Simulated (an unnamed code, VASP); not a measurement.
Ag in VASP and in the unnamed code

File INCAR:

```
SYSTEM = Ag
  PREC = Accurate
  ENCUT = 520
  EDIFF = 1E-7
  ISMEAR = 0
  SIGMA = 0.15
  LREAL = .False.
  LASPH = .True.
  NELM = 100
  ALGO = Fast
  ISIF = 2
  LWAVE = .False.
  LCHARG = .False.
  GGA = PS
  NBANDS = 12
```

File KPOINTS:

```
regular mesh
0
Gamma
  20 20 20
  0 0 0
```

Contents of POSCAR:

```
Ag
1.0
   -1.6970453500      1.6970453500      1.5728713000
    1.6970453500     -1.6970453500      1.5728713000
    1.6970453500      1.6970453500     -1.5728713000
Ag
1
Direct
    0.0000000000      0.0000000000      0.0000000000
```

Input for the unnamed code:

```yaml
crystal:
  lattice:
    - [-1.69704535, 1.69704535, 1.5728713]
    - [1.69704535, -1.69704535, 1.5728713]
    - [1.69704535, 1.69704535, -1.5728713]
  atoms:
    - { symbol: Ag, position: [0.0, 0.0, 0.0] }
basis:
  ecutwfc: 420
kpoints:
  mp_grid: { grid: [20, 20, 20] }
hamiltonian:
  xc: pbesol
scf:
  occupations: { method: gaussian, width: 0.15 }
output:
  forces: true
  stress: true
  eigenvalues: true
```

Change from the starting cell: strain +0.025 along x and y, -0.050 along z, atoms carried along.

Alike in both runs: task single point; functional PBEsol; k mesh 20 × 20 × 20; occupations gaussian, width 0.15 eV; no spin polarisation.

|  | VASP | unnamed code |
| --- | --- | --- |
| version | VASP 6.6.1 | unnamed code |
| potentials or method | VASP PAW PBE potentials, release 64 (Ag) | scalar-relativistic, plane waves, PAW |
| plane-wave cutoff (eV) | 520 | 420 |
| valence electrons in the cell | 11 | 19 |

```tsv
	VASP	unnamed code	unnamed code less VASP
gap on the k mesh at the Fermi level (eV)	none	none	-
pressure (GPa)	-7.2	-7.1	+0.12
traceless stress, the component that is largest in VASP (GPa)	-0.28	-0.28	-0.003
```

VASP's potentials were made for PBE, not for PBEsol. A gap of «none» marks a metal or a gap that the smearing closes. With one functional, cell and mesh, what is left measures potentials, basis and numerics. VASP's potentials hold 11 valence electrons a cell and the unnamed code's 19, so a difference there can come from the potentials and not from the codes.

Time and hardware:

- unnamed code: 17 s of wall time on 1 thread of an Intel Xeon at 2.5 GHz (Skylake/Cascade Lake), started by `dft run input.yaml --threads 1 --pin off --max-ram 2560MiB --backend cpu --events-out ev --progress --plain --runs-dir out`.

Each time is that of a single run on a host shared with other jobs, which can slow it. A time includes anything else that the run computed. The unnamed code was a development build.
